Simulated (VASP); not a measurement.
Te2W: single point with PBE+D3(BJ)

System: Te2W, a slab with vacuum.

```
CELL_PARAMETERS angstrom
3.56800 0.00000 0.00000
-1.78400 3.08998 0.00000
0.00000 0.00000 32.00000
ATOMIC_POSITIONS crystal
W 0.00000 0.00000 0.50000
Te 0.33333 0.66667 0.55700
Te 0.33333 0.66667 0.44300
```

```json
{
 "Program": "VASP 6.6.1",
 "Task": "single point",
 "Functional": "PBE",
 "Dispersion": "D3(BJ)",
 "Potentials or basis": "VASP PAW PBE potentials, release 64 (W_sv, Te)",
 "Cutoff": "400 eV",
 "k mesh": "9 × 9 × 1",
 "Occupations": "gaussian, width 0.02 eV",
 "Spin": "no spin polarisation"
}
```

The largest force is 0.308 eV/Å. The band gap on the k mesh is 1.05 eV. The dispersion energy per atom is -0.376 eV.

Forces in eV/Å, atoms in the order of the input:
```
W    0.000  0.000  0.000
Te   0.000  0.000 -0.308
Te   0.000  0.000  0.308
```

Levels at points of the mesh, in eV from the valence-band top:
```
           k point  band 9  band 10  band 11  band 12  band 13  band 14  band 15  band 16  band 17  band 18
(0.00, 0.00, 0.00)   -1.79    -1.79    -0.90    -0.90    -0.51     2.99     2.99     3.24     3.24     3.87
```

Wall time 100 s on 1 thread of Intel(R) Xeon(R) Processor (Emerald Rapids), on a shared host, peak memory 0.35 GiB.

Caveat: spin-orbit coupling is left out, which moves the levels of the heavy elements.
